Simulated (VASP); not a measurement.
**Li2S: single point with PBE**

The system is Li2S.

```
CELL_PARAMETERS angstrom
2.01719 1.16462 3.29399
-2.01719 1.16462 3.29399
0.00000 -2.32925 3.29399
ATOMIC_POSITIONS crystal
Li 0.74999 0.74999 0.74999
Li 0.25001 0.25001 0.25001
S 0.00000 0.00000 0.00000
```

* Program: VASP 6.6.1
* Task: single point
* Functional: PBE
* Potentials or basis: VASP PAW PBE potentials, release 64 (Li_sv, S)
* Cutoff: 750 eV
* k mesh: 9 × 9 × 9
* Occupations: gaussian, width 0.02 eV
* Spin: no spin polarisation

* Pressure: -0.1 GPa
* Band gap on the k mesh: 3.48 eV (least direct gap 4.25 eV)

Levels at points of the mesh, in eV from the valence-band top:
```tsv
k point	band 4	band 5	band 6	band 7	band 8	band 9
(0.00, 0.00, 0.00)	0.00	0.00	0.00	4.25	6.23	6.23
```

It took 31 s on 1 thread of Intel(R) Xeon(R) 6975P-C (Granite Rapids), with other jobs on the host, peak memory 0.24 GiB.

Caveat: an odd mesh through Γ misses points on the zone boundary, where band edges can lie.
